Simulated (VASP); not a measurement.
Runs of VASP 6.6.1 on KBr. Symmetry: Fm-3m, No. 225, cubic system. Conventional cell: a = 6.604 Å, b = 6.604 Å, c = 6.604 Å, α = 90.00°, β = 90.00°, γ = 90.00°. Within 4.3 Å of K (site symmetry m-3m) lie 6 Br at 3.30 Å. Br (site symmetry m-3m) has 6 K at 3.30 Å within 4.3 Å. 

```csv
task,level,spin,k mesh,grid for exact exchange (PRECFOCK),share of exact exchange,gap on the mesh (eV),pressure (GPa)
single point,PBE0,off,4 × 4 × 4,Normal,0.25,6.32,0.4
single point,PBE,"non-collinear, zero start, SOC",6 × 6 × 6,-,-,-,0.7
single point,r2SCAN,off,6 × 6 × 6,-,-,5.07,0.0
single point,PBE,off,4 × 4 × 4,-,-,(a),0.7
dielectric tensor,r2SCAN,off,6 × 6 × 6,-,-,5.07,-
```

Alike in all rows: potentials or basis VASP PAW PBE potentials, release 64 (K_sv, Br); cell as given; cutoff (eV) 520; smearing gaussian 0.01 eV.

Task: Fill in the values left out.

Result: (a) 4.43.

Caveats: the PAW data sets were made with another functional, which shifts forces and pressure a little (at least some runs).

A k mesh can miss the band edges, and rows without SOC leave out spin-orbit coupling on Br.

Run times: 5 timed runs behind this (inputs of 2 atoms) took 17 s to 26 min of wall time each (median 2.2 min), on one MPI rank of Intel Xeon Platinum 8488C (Sapphire Rapids). Among them: PBE single point, 17 s; PBE0 single point, 10 min. Each time covers all that its run computed. The hosts were shared with other jobs, which can slow a run.
